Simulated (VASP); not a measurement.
Input of a VASP 6.6.1 run:

INCAR

```
PREC = Accurate
ENCUT = 690
EDIFF = 1E-6
ISMEAR = 1
SIGMA = 0.2
LREAL = False
LASPH = True
NELM = 120
ALGO = Normal
ISIF = 2
LWAVE = False
LCHARG = False
GGA = PE
NBANDS = 37
GGA_COMPAT = False
```

File KPOINTS:

```
Automatic mesh
0
Gamma
  4 4 6
```

Contents of POSCAR:

```
FeS2
1.0
    4.4308093927      0.0000000000      0.0000000000
    0.0000000000      5.4005595620      0.0000000000
    0.0000000000      0.0000000000      3.3792367813
Fe S
2 4
Direct
    0.5000000000      0.5000000000      0.5000000000
    0.0000000000      0.0000000000      0.0000000000
    0.2990463069      0.8778422770      0.5000000000
    0.7009536931      0.1221577230      0.5000000000
    0.2009536931      0.3778422770      0.0000000000
    0.7990463069      0.6221577230      0.0000000000
```

Potentials or basis: VASP PAW PBE potentials, release 64 (Fe_sv, S).

Launch:

```bash
$ cat potpaw_PBE.64/Fe_sv/POTCAR potpaw_PBE.64/S/POTCAR > POTCAR
$ mpirun -np 1 vasp_std > vasp.out
```

**Question.** What does it give for the band gap on the k mesh?

**Answer.** 0.94 eV (least direct gap 1.20 eV).

**Question.** What does it give for the largest force?

**Answer.** 0.308 eV/Å.

Forces in eV/Å, atoms in the order of the input:
```
Fe   0.000  0.000  0.000
Fe   0.000  0.000  0.000
S   -0.269 -0.150  0.000
S    0.269  0.150  0.000
S    0.269 -0.150  0.000
S   -0.269  0.150  0.000
```

A k mesh can miss the band edges. Spin polarisation is off, so any magnetic state and its effect on volume and gap are missing.

Cost: the PBE single point behind this (6 atoms in its input) took 2 min on one MPI rank of Intel Xeon Platinum 8488C (Sapphire Rapids). The host was shared with other jobs, which can slow a run.
